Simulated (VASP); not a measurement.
# Ir (Fm-3m) in VASP: notebook

Ir is run at these levels: PBE; tasks: single point, relaxation of cell and atoms.

Program: VASP 6.6.1. These are calculated values, not measurements. Logs are shortened: lines on timing, memory, paths and dates and some standing lists are left out, and cuts for length are marked.

### 1 The cell of the first run

Symmetry: Fm-3m, No. 225, cubic system. Conventional cell: a = 3.858 Å, b = 3.858 Å, c = 3.858 Å, α = 90.00°, β = 90.00°, γ = 90.00°. Within 3.6 Å of Ir (site symmetry m-3m) lie 12 Ir at 2.73 Å.

### 2 Single point, PBE

The input, INCAR:

```
ALGO = Normal ; EDIFF = 1E-6
ENCUT = 500 ; GGA = PE
GGA_COMPAT = F ; ISIF = 2
ISMEAR = -1 ; LASPH = T
LCHARG = F ; LREAL = F
LWAVE = F ; NBANDS = 10
NELM = 120 ; PREC = Accurate
SIGMA = 0.1
```

The input, KPOINTS:

```
k-points
0
Gamma
  14 14 14
```

The input, POSCAR:

```
Ir
1.0
    0.0000000000      1.9289057578      1.9289057578
    1.9289057578      0.0000000000      1.9289057578
    1.9289057578      1.9289057578      0.0000000000
Ir
1
Direct
    0.0000000000      0.0000000000      0.0000000000
```

Potentials or basis: VASP PAW PBE potentials, release 64 (Ir).

On the command line:

```console
> cat potpaw_PBE.64/Ir/POTCAR > POTCAR
> mpirun -np 1 vasp_std > vasp.out
```

OUTCAR:

```text
EDIFF = 1E-6
   ENCUT = 500
   GGA = PE
   ISIF = 2
   ISMEAR = -1
   LASPH = T
   LREAL = F
   NELM = 120
   PREC = Accurate

 ion  position               nearest neighbor table
   1  0.000  0.000  0.000-

  LATTYP: Found a face centered cubic cell.
 ALAT       =     3.8578115156

  Lattice vectors:

 A1 = (   0.0000000000,   1.9289057578,   1.9289057578)
 A2 = (   1.9289057578,   0.0000000000,   1.9289057578)
 A3 = (   1.9289057578,   1.9289057578,   0.0000000000)

Analysis of symmetry for initial positions (statically):
=====================================================================
 Subroutine PRICEL returns:
 Original cell was already a primitive cell.

 Routine SETGRP: Setting up the symmetry group for a
 face centered cubic supercell.

 Subroutine GETGRP returns: Found 48 space group operations
 (whereof 48 operations were pure point group operations)
 out of a pool of 48 trial point group operations.

The static configuration has the point symmetry O_h .

Analysis of symmetry for dynamics (positions and initial velocities):
=====================================================================
 Subroutine PRICEL returns:
 Original cell was already a primitive cell.

 Routine SETGRP: Setting up the symmetry group for a
 face centered cubic supercell.

 Subroutine GETGRP returns: Found 48 space group operations
 (whereof 48 operations were pure point group operations)
 out of a pool of 48 trial point group operations.

The dynamic configuration has the point symmetry O_h .

 Subroutine INISYM returns: Found 48 space group operations
 (whereof 48 operations are pure point group operations),
 and found     1 'primitive' translations

----------------------------------------------------------------------------------------

                                     Primitive cell

  volume of cell :      14.3537

  direct lattice vectors                    reciprocal lattice vectors
     0.000000000  1.928905758  1.928905758    -0.259214323  0.259214323  0.259214323
     1.928905758  0.000000000  1.928905758     0.259214323 -0.259214323  0.259214323
     1.928905758  1.928905758  0.000000000     0.259214323  0.259214323 -0.259214323

  length of vectors
     2.727884683  2.727884683  2.727884683     0.448972377  0.448972377  0.448972377

  position of ions in fractional coordinates (direct lattice)
     0.000000000  0.000000000  0.000000000

  ion indices of the primitive-cell ions
   primitive index   ion index
                 1           1

----------------------------------------------------------------------------------------

 KPOINTS: k-points

Automatic generation of k-mesh.
 Grid dimensions read from file:
 generate k-points for:   14   14   14

 Generating k-lattice:

  Cartesian coordinates                     Fractional coordinates (reciprocal lattice)
    -0.018515309  0.018515309  0.018515309     0.071428571  0.000000000  0.000000000
     0.018515309 -0.018515309  0.018515309     0.000000000  0.071428571  0.000000000
     0.018515309  0.018515309 -0.018515309     0.000000000  0.000000000  0.071428571

  Length of vectors
     0.032069456  0.032069456  0.032069456

  Shift w.r.t. Gamma in fractional coordinates (k-lattice)
     0.000000000  0.000000000  0.000000000

 Subroutine IBZKPT returns following result:
 ===========================================

 Found    104 irreducible k-points:

 Following reciprocal coordinates:
            Coordinates               Weight
  0.000000  0.000000  0.000000      1.000000
  0.071429  0.000000  0.000000      8.000000
  0.142857  0.000000  0.000000      8.000000
  0.214286  0.000000  0.000000      8.000000
  0.285714  0.000000  0.000000      8.000000
  0.357143  0.000000  0.000000      8.000000
[... 16 lines left out ...]
  0.214286  0.142857  0.000000     24.000000
  0.285714  0.142857  0.000000     24.000000
 [... further k-points ...]
   k-points           NKPTS =    104   k-points in BZ     NKDIM =    104   number of bands    NBANDS=     10
   number of dos      NEDOS =    301   number of ions     NIONS =      1
   total plane-waves  NPLWV =   8000
   dimension x,y,z NGX =    20 NGY =   20 NGZ =   20
   dimension x,y,z NGXF=    40 NGYF=   40 NGZF=   40
   ions per type =               1
   NGX,Y,Z   is equivalent  to a cutoff of  12.19, 12.19, 12.19 a.u.
   NGXF,Y,Z  is equivalent  to a cutoff of  24.38, 24.38, 24.38 a.u.
 SYSTEM =  unknown system
   PREC   = accura    normal or accurate (medium, high low for compatibility)
   ISTART =      0    job   : 0-new  1-cont  2-samecut
   ICHARG =      2    charge: 1-file 2-atom 10-const
   ISPIN  =      1    spin polarized calculation?
   LNONCOLLINEAR =      F non collinear calculations
   LSORBIT =      F    spin-orbit coupling
   LASPH  =      T    aspherical Exc in radial PAW
   ENCUT  =  500.0 eV  36.75 Ry    6.06 a.u.   4.97  4.97  4.97*2*pi/ulx,y,z
   NELM   =    120;   NELMIN=  2; NELMDL= -5     # of ELM steps
   EDIFF  = 0.1E-05   stopping-criterion for ELM
   LREAL  =      F    real-space projection
   EDIFFG = 0.1E-04   stopping-criterion for IOM
   NSW    =      0    number of steps for IOM
   IBRION =     -1    ionic relax: 0-MD 1-quasi-New 2-CG
   NFREE  =      0    steps in history (QN), initial steepest desc. (CG)
   ISIF   =      2    stress and relaxation
   ISYM   =      2    0-nonsym 1-usesym 2-fastsym
   POTIM  = 0.5000    time-step for ionic-motion
   TEBEG  =    0.0;   TEEND  =   0.0 temperature during run
   PSTRESS=    0.0 pullay stress
   NELECT =       9.0000    total number of electrons
   NUPDOWN=      -1.0000    fix difference up-down
   EMIN   =  10.00;   EMAX   =-10.00  energy-range for DOS
   EFERMI =   0.00;   METHOD = LEGACY
   ISMEAR =    -1;   SIGMA  =   0.10  broadening in eV -4-tet -1-fermi 0-gaus
   EFERMI_NEDOS =   21; number of points for ismear=-14 and -15
   IALGO  =     38    algorithm
   IMIX   =      4    mixing-type and parameters
     AMIX     =   0.40;   BMIX     =  1.00
     AMIX_MAG =   1.60;   BMIX_MAG =  1.00
  volume/ion in A,a.u.               =      14.35        96.86
  Fermi-wavevector in a.u.,A,eV,Ry     =   1.401204  2.647891 26.713301  1.963372
  Thomas-Fermi vector in A             =   2.524088
   LORBIT       =      0    0 simple, 1 ext, 2 COOP (PROOUT), +10 PAW based schemes
   GGA     = PE    functional components
   LHFCALC =     F    Hartree Fock is set to
   AEXX    =    0.0000 exact exchange contribution
   IVDW    =     0    specifies the selected vdW correction
   LEPSILON=     F    determine dielectric tensor
   LRPA    =     F    only Hartree local field effects (RPA)
 non-spin polarized calculation
  energy-cutoff  :      500.00
  volume of cell :       14.35
 maximum number of plane-waves:       378
   NGX =  9   NGY =  9   NGZ =  9

 number of electron       9.0000000 magnetization

 Free energy of the ion-electron system (eV)
  ---------------------------------------------------
  ext. energy  EPLUGINS =         0.00000000
  ---------------------------------------------------
  free energy    TOTEN  =        -8.85776229 eV

  energy without entropy =       -8.82230888  energy(sigma->0) =       -8.84003559

 E-fermi :  10.0834     XC(G=0): -13.9021

 val. band max:       10.0729607428   @ k =  -0.2143   0.3571   0.1429
 cond. band min:      10.1257769226   @ k =   0.4286   0.3571   0.0000
 fundamental gap:      0.0528161798
 Fermi energy:        10.0834122298

 k-point     1 :       0.0000    0.0000    0.0000
  band No.  band energies     occupation
      1      -0.8074      2.00000
      2       6.3567      2.00000
      3       6.3567      2.00000
      4       6.3567      2.00000
      5       8.9832      1.99997
      6       8.9832      1.99997
      7      24.5106      0.00000
      8      30.0092      0.00000
      9      30.0092      0.00000
     10      30.0092      0.00000

 k-point     2 :       0.0714    0.0000    0.0000
  band No.  band energies     occupation
      1      -0.5846      2.00000
      2       6.2403      2.00000
      3       6.4520      2.00000
      4       6.4520      2.00000
      5       8.9234      1.99998
      6       8.9234      1.99998
      7      24.8910      0.00000
      8      28.8831      0.00000
      9      30.3734      0.00000
     10      30.3734      0.00000

 k-point     3 :       0.1429    0.0000    0.0000
  band No.  band energies     occupation
      1       0.0447      2.00000
      2       5.9742      2.00000
      3       6.6735      2.00000
      4       6.6735      2.00000
      5       8.8302      1.99999
      6       8.8302      1.99999
      7      25.8531      0.00000
      8      26.9383      0.00000
      9      31.4093      0.00000
     10      31.4093      0.00000

 k-point     4 :       0.2143    0.0000    0.0000
  band No.  band energies     occupation
      1       0.9330      2.00000
      2       5.7948      2.00000
      3       6.8138      2.00000
      4       6.8138      2.00000
      5       8.9531      1.99998
      6       8.9531      1.99998
      7      24.8879      0.00000
      8      26.8332      0.00000
      9      32.9313      0.00000
     10      32.9313      0.00000
[... 222 lines left out ...]
 k-point    22 :       0.1429    0.1429    0.0000
  band No.  band energies     occupation
      1       0.3373      2.00000
      2       5.5500      2.00000
      3       7.0190      2.00000
      4       7.0190      2.00000
      5       8.0651      2.00000
      6       9.3211      1.99902
      7      26.4453      0.00000
      8      28.2421      0.00000
      9      30.1376      0.00000
     10      30.1376      0.00000

 k-point    23 :       0.2143    0.1429    0.0000
  band No.  band energies     occupation
      1       1.0329      2.00000
      2       5.2153      2.00000
      3       7.1429      2.00000
      4       7.3285      2.00000
      5       7.9908      2.00000
      6       9.5151      1.99322
      7      26.9919      0.00000
      8      27.4732      0.00000
      9      30.1000      0.00000
     10      30.6764      0.00000

 k-point    24 :       0.2857    0.1429    0.0000
  band No.  band energies     occupation
      1       1.9083      2.00000
      2       5.0384      2.00000
      3       6.7218      2.00000
      4       7.4487      2.00000
      5       8.7630      2.00000
      6       9.9094      1.70135
      7      24.9746      0.00000
      8      27.8951      0.00000
      9      29.9596      0.00000
     10      31.0002      0.00000

 [... further k-points ...]

------------------------ aborting loop because EDIFF is reached ----------------------------------------

  FORCE on cell =-STRESS in cart. coord.  units (eV):
  Direction    XX          YY          ZZ          XY          YZ          ZX
  --------------------------------------------------------------------------------------
  -------------------------------------------------------------------------------------
  Total        0.4006511      0.4006511      0.4006511     -0.0000000     -0.0000000     -0.0000000
  in kB       44.7212485     44.7212485     44.7212485     -0.0000000     -0.0000000     -0.0000000
  external PRESSURE =      44.7212485 kB  Pullay stress =       0.0000000 kB

 VOLUME and BASIS-vectors are now :
 -----------------------------------------------------------------------------
  energy-cutoff  :      500.00
  volume of cell :       14.35
      direct lattice vectors                 reciprocal lattice vectors
     0.000000000  1.928905758  1.928905758    -0.259214323  0.259214323  0.259214323
     1.928905758  0.000000000  1.928905758     0.259214323 -0.259214323  0.259214323
     1.928905758  1.928905758  0.000000000     0.259214323  0.259214323 -0.259214323

 POSITION                                       TOTAL-FORCE (eV/Angst)
 -----------------------------------------------------------------------------------
      0.00000      0.00000      0.00000         0.000000     -0.000000      0.000000
 -----------------------------------------------------------------------------------
    total drift:                                0.000000      0.000000      0.000000

  FREE ENERGIE OF THE ION-ELECTRON SYSTEM (eV)
  ---------------------------------------------------
  free  energy   TOTEN  =        -8.8577622912 eV

  energy  without entropy=       -8.8223088811  energy(sigma->0) =       -8.84003559
```

It took 7.8 s on 1 thread of Intel Xeon 8481C, shared host; peak memory 0.14 GiB.

Results:

| Property | Result |
| --- | --- |
| Free energy | -8.8578 eV |
| Pressure | 4.5 GPa |
| Band gap on the k mesh | zero (an odd number of electrons rules out a gap without spin polarisation) |

Levels at points of the mesh, in eV from the Fermi level:
```tsv
k point	band 1	band 2	band 3	band 4	band 5	band 6	band 7	band 8
(0.00, 0.00, 0.00)	-10.89	-3.73	-3.73	-3.73	-1.10	-1.10	14.43	19.93
(0.50, 0.00, 0.00)	-7.87	-3.83	-3.83	-0.65	0.94	0.94	7.19	13.97
(0.50, 0.50, 0.00)	-7.67	-7.11	0.91	1.51	1.51	1.78	10.39	11.71
```

Caveat: the cell stands under pressure; spin-orbit coupling is left out, which moves the levels of the heavy elements.

(Part 1 of 2 ends here.)

The gap in the log of VASP goes by the Fermi energy; the results here count the filled bands.